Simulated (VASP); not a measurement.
# Sr (P6_3/mmc) in VASP: a series of runs

The runs below take Sr through single point, with PBE.

Program: VASP 6.6.1. These are calculated values, not measurements. Logs are shortened: lines on timing, memory, paths and dates and some standing lists are left out, and cuts for length are marked.

### 1 The cell of the first run

The structure is hexagonal, space group P6_3/mmc (No. 194). Conventional cell: a = 4.270 Å, b = 4.270 Å, c = 13.973 Å, α = 90.00°, β = 90.00°, γ = 120.00°. Within 5.6 Å of Sr (site symmetry -3m) lie 12 Sr at 4.27 to 4.28 Å. Sr (site symmetry -6m2) has 12 Sr at 4.27 to 4.28 Å within 5.6 Å.

This isn't the form of Sr at room conditions, which is fcc.

### 2 Single point, PBE

File INCAR:

```
SYSTEM = Sr
ALGO = Normal
EDIFF = 1E-6
ENCUT = 520
GGA = PE
ISIF = 2
ISMEAR = -1
LASPH = .True.
LCHARG = .True.
LELF = .True.
LREAL = .False.
LVHAR = .True.
LWAVE = .False.
NBANDS = 28
NELM = 60
PREC = Accurate
SIGMA = 0.1
```

File KPOINTS:

```
k-points
0
Gamma
  11 11 3
  0 0 0
```

File POSCAR:

```
Sr
1.0
    4.2696563184      0.0000000000      0.0000000000
   -2.1348281592      3.6976308372      0.0000000000
    0.0000000000      0.0000000000     13.9730561010
Sr
4
Direct
    0.0000000000      0.0000000000      0.0000000000
    1.0000000000      1.0000000000      0.5000000000
    0.3333333333      0.6666666667      0.2500000000
    0.6666666667      0.3333333333      0.7500000000
```

Potentials or basis: VASP PAW PBE potentials, release 64 (Sr_sv).

Launch:

```bash
$ cat potpaw_PBE.64/Sr_sv/POTCAR > POTCAR
$ mpirun -np 1 vasp_std > vasp.out
```

OUTCAR:

```text
SYSTEM = Sr
   EDIFF = 1E-6
   ENCUT = 520
   GGA = PE
   ISIF = 2
   ISMEAR = -1
   LASPH = .True.
   LREAL = .False.
   NELM = 60
   PREC = Accurate

 ion  position               nearest neighbor table
   1  0.000  0.000  0.000-   3 4.28   4 4.28   4 4.28   3 4.28   4 4.28   3 4.28
   2  0.000  0.000  0.500-   3 4.28   4 4.28   4 4.28   3 4.28   4 4.28   3 4.28
   3  0.333  0.667  0.250-   1 4.28   2 4.28   1 4.28   2 4.28   1 4.28   2 4.28
   4  0.667  0.333  0.750-   1 4.28   2 4.28   1 4.28   2 4.28   1 4.28   2 4.28

  LATTYP: Found a hexagonal cell.
 ALAT       =     4.2696563184
 C/A-ratio  =     3.2726418847

  Lattice vectors:

 A1 = (   4.2696563184,   0.0000000000,   0.0000000000)
 A2 = (  -2.1348281592,   3.6976308372,   0.0000000000)
 A3 = (   0.0000000000,   0.0000000000,  13.9730561010)

Analysis of symmetry for initial positions (statically):
=====================================================================
 Subroutine PRICEL returns:
 Original cell was already a primitive cell.

 Routine SETGRP: Setting up the symmetry group for a
 hexagonal supercell.

 Subroutine GETGRP returns: Found 24 space group operations
 (whereof 12 operations were pure point group operations)
 out of a pool of 24 trial point group operations.

The static configuration has the point symmetry D_3d.
 The point group associated with its full space group is D_6h.

Analysis of symmetry for dynamics (positions and initial velocities):
=====================================================================
 Subroutine PRICEL returns:
 Original cell was already a primitive cell.

 Routine SETGRP: Setting up the symmetry group for a
 hexagonal supercell.

 Subroutine GETGRP returns: Found 24 space group operations
 (whereof 12 operations were pure point group operations)
 out of a pool of 24 trial point group operations.

The dynamic configuration has the point symmetry D_3d.
 The point group associated with its full space group is D_6h.

 Subroutine INISYM returns: Found 24 space group operations
 (whereof 12 operations are pure point group operations),
 and found     1 'primitive' translations

----------------------------------------------------------------------------------------

                                     Primitive cell

  volume of cell :     220.6012

  direct lattice vectors                    reciprocal lattice vectors
[... 83 lines left out ...]
   ISTART =      0    job   : 0-new  1-cont  2-samecut
   ICHARG =      2    charge: 1-file 2-atom 10-const
   ISPIN  =      1    spin polarized calculation?
   LNONCOLLINEAR =      F non collinear calculations
   LSORBIT =      F    spin-orbit coupling
   LASPH  =      T    aspherical Exc in radial PAW
   ENCUT  =  520.0 eV  38.22 Ry    6.18 a.u.   7.94  7.94 25.98*2*pi/ulx,y,z
   NELM   =     60;   NELMIN=  2; NELMDL= -5     # of ELM steps
   EDIFF  = 0.1E-05   stopping-criterion for ELM
   LREAL  =      F    real-space projection
   EDIFFG = 0.1E-04   stopping-criterion for IOM
   NSW    =      0    number of steps for IOM
   IBRION =     -1    ionic relax: 0-MD 1-quasi-New 2-CG
   NFREE  =      0    steps in history (QN), initial steepest desc. (CG)
   ISIF   =      2    stress and relaxation
   ISYM   =      2    0-nonsym 1-usesym 2-fastsym
   POTIM  = 0.5000    time-step for ionic-motion
   TEBEG  =    0.0;   TEEND  =   0.0 temperature during run
   PSTRESS=    0.0 pullay stress
   NELECT =      40.0000    total number of electrons
   NUPDOWN=      -1.0000    fix difference up-down
   EMIN   =  10.00;   EMAX   =-10.00  energy-range for DOS
   EFERMI =   0.00;   METHOD = LEGACY
   ISMEAR =    -1;   SIGMA  =   0.10  broadening in eV -4-tet -1-fermi 0-gaus
   EFERMI_NEDOS =   21; number of points for ismear=-14 and -15
   IALGO  =     38    algorithm
   IMIX   =      4    mixing-type and parameters
     AMIX     =   0.40;   BMIX     =  1.00
     AMIX_MAG =   1.60;   BMIX_MAG =  1.00
  volume/ion in A,a.u.               =      55.15       372.17
  Fermi-wavevector in a.u.,A,eV,Ry     =   0.926600  1.751020 11.681788  0.858587
  Thomas-Fermi vector in A             =   2.052580
   LORBIT       =      0    0 simple, 1 ext, 2 COOP (PROOUT), +10 PAW based schemes
   GGA     = PE    functional components
   LHFCALC =     F    Hartree Fock is set to
   AEXX    =    0.0000 exact exchange contribution
   IVDW    =     0    specifies the selected vdW correction
   LEPSILON=     F    determine dielectric tensor
   LRPA    =     F    only Hartree local field effects (RPA)
 non-spin polarized calculation
  energy-cutoff  :      520.00
  volume of cell :      220.60
 maximum number of plane-waves:      5978
 NGX is ok and might be reduce to    32

 number of electron      40.0000000 magnetization

 Free energy of the ion-electron system (eV)
  ---------------------------------------------------
  ext. energy  EPLUGINS =         0.00000000
  ---------------------------------------------------
  free energy    TOTEN  =        -6.63158478 eV

  energy without entropy =       -6.45382743  energy(sigma->0) =       -6.54270611

 E-fermi :   1.5555     XC(G=0):  -7.3413

 val. band max:        1.5397130000   @ k =   0.3636   0.0909   0.0000
 cond. band min:       1.5794493961   @ k =   0.2727   0.0000   0.0000
 fundamental gap:      0.0397363961
 Fermi energy:         1.5555492765

 k-point     1 :       0.0000    0.0000    0.0000
  band No.  band energies     occupation
      1     -35.0440      2.00000
      2     -35.0374      2.00000
      3     -35.0370      2.00000
      4     -35.0304      2.00000
      5     -17.1237      2.00000
      6     -17.0299      2.00000
[... 733 lines left out ...]
     27       3.6625      0.00000
     28       3.7811      0.00000

 [... further k-points ...]
[... 5 lines left out ...]
  --------------------------------------------------------------------------------------
  -------------------------------------------------------------------------------------
  Total        0.0173531      0.0173531      0.0136803      0.0000000      0.0000000      0.0000000
  in kB        0.1260320      0.1260320      0.0993569      0.0000000      0.0000000      0.0000000
  external PRESSURE =       0.1171403 kB  Pullay stress =       0.0000000 kB

 VOLUME and BASIS-vectors are now :
 -----------------------------------------------------------------------------
  energy-cutoff  :      520.00
  volume of cell :      220.60
      direct lattice vectors                 reciprocal lattice vectors
     4.269656318  0.000000000  0.000000000     0.234210889  0.135221720  0.000000000
    -2.134828159  3.697630837  0.000000000     0.000000000  0.270443439  0.000000000
     0.000000000  0.000000000 13.973056101     0.000000000  0.000000000  0.071566305

 POSITION                                       TOTAL-FORCE (eV/Angst)
 -----------------------------------------------------------------------------------
      0.00000      0.00000      0.00000         0.000000      0.000000      0.000000
      0.00000      0.00000      6.98653         0.000000      0.000000      0.000000
     -0.00000      2.46509      3.49326        -0.000000     -0.000000      0.000000
      2.13483      1.23254     10.47979         0.000000      0.000000      0.000000
 -----------------------------------------------------------------------------------
    total drift:                               -0.000000      0.000000      0.000000

  FREE ENERGIE OF THE ION-ELECTRON SYSTEM (eV)
  ---------------------------------------------------
  free  energy   TOTEN  =        -6.6315847839 eV

  energy  without entropy=       -6.4538274333  energy(sigma->0) =       -6.54270611
```

stdout:

```text
POSCAR found type information on POSCAR Sr
 POSCAR found :  1 types and       4 ions
 scaLAPACK will be used
 LDA part: xc-table for (Slater+PW92), standard interpolation
 POSCAR, INCAR and KPOINTS ok, starting setup
 FFT: planning ... GRIDC
 FFT: planning ... GRID_SOFT
 FFT: planning ... GRID
 WAVECAR not read
 entering main loop
```

Wall time 3.3 min (1 thread of Oxide Virtual Turin-like, shared host); peak memory 0.36 GiB.

Results:

```
Free energy            : -6.6316 eV
Pressure               : 0.0 GPa
Band gap on the k mesh : zero (bands 20 and 21 overlap by 0.12 eV)
```

Levels at points of the mesh, in eV from the Fermi level:
| k point | band 16 | band 17 | band 18 | band 19 | band 20 | band 21 | band 22 | band 23 | band 24 | band 25 |
| --- | --- | --- | --- | --- | --- | --- | --- | --- | --- | --- |
| (0.00, 0.00, 0.00) | -18.49 | -3.62 | -2.69 | -2.69 | -1.11 | 0.07 | 1.27 | 1.29 | 2.23 | 2.23 |

### 3 Single point, PBE (57.36 Å³/atom)

This run uses another cell than the first one, of 57.36 Å³/atom.

File INCAR:

```
ALGO     = Normal         # electronic algorithm
EDIFF    = 1E-6           # SCF threshold, eV
ENCUT    = 520            # plane-wave cutoff, eV
GGA      = PE             # functional
ISIF     = 2              # what is computed and relaxed
ISMEAR   = -1             # smearing method
LASPH    = T              # aspherical terms in the spheres
LCHARG   = F              # write CHGCAR
LREAL    = F              # projectors in reciprocal space
LWAVE    = F              # write WAVECAR
NBANDS   = 28             # bands
NELM     = 60             # most SCF steps
PREC     = Accurate       # precision mode
SIGMA    = 0.1            # smearing width, eV
```

File KPOINTS:

```
k-points
0
Gamma
  11 11 3
```

File POSCAR:

```
Sr
1.0
    4.3258424501      0.0000000000      0.0000000000
   -2.1629212250      3.7462894546      0.0000000000
    0.0000000000      0.0000000000     14.1569331888
Sr
4
Direct
    0.0000000000      0.0000000000      0.0000000000
    1.0000000000      1.0000000000      0.5000000000
    0.3333333333      0.6666666667      0.2500000000
    0.6666666667      0.3333333333      0.7500000000
```

Potentials or basis: VASP PAW PBE potentials, release 64 (Sr_sv).

Launch:

```bash
$ cat potpaw_PBE.64/Sr_sv/POTCAR > POTCAR
$ mpirun -np 1 vasp_std > vasp.out
```

It took 3.2 min on 1 thread of Oxide Virtual Turin-like, shared host; peak memory 0.37 GiB.

The run converged. Its results:

```
Free energy            : -6.6203 eV
Pressure               : -0.4 GPa
Band gap on the k mesh : zero (bands 20 and 21 overlap by 0.13 eV)
```

Levels at points of the mesh, in eV from the Fermi level:
| k point | band 18 | band 19 | band 20 | band 21 | band 22 | band 23 |
| --- | --- | --- | --- | --- | --- | --- |
| (0.00, 0.00, 0.00) | -2.66 | -2.65 | -1.09 | 0.03 | 1.26 | 1.28 |

The gap in the log of VASP goes by the Fermi energy; the results here count the filled bands.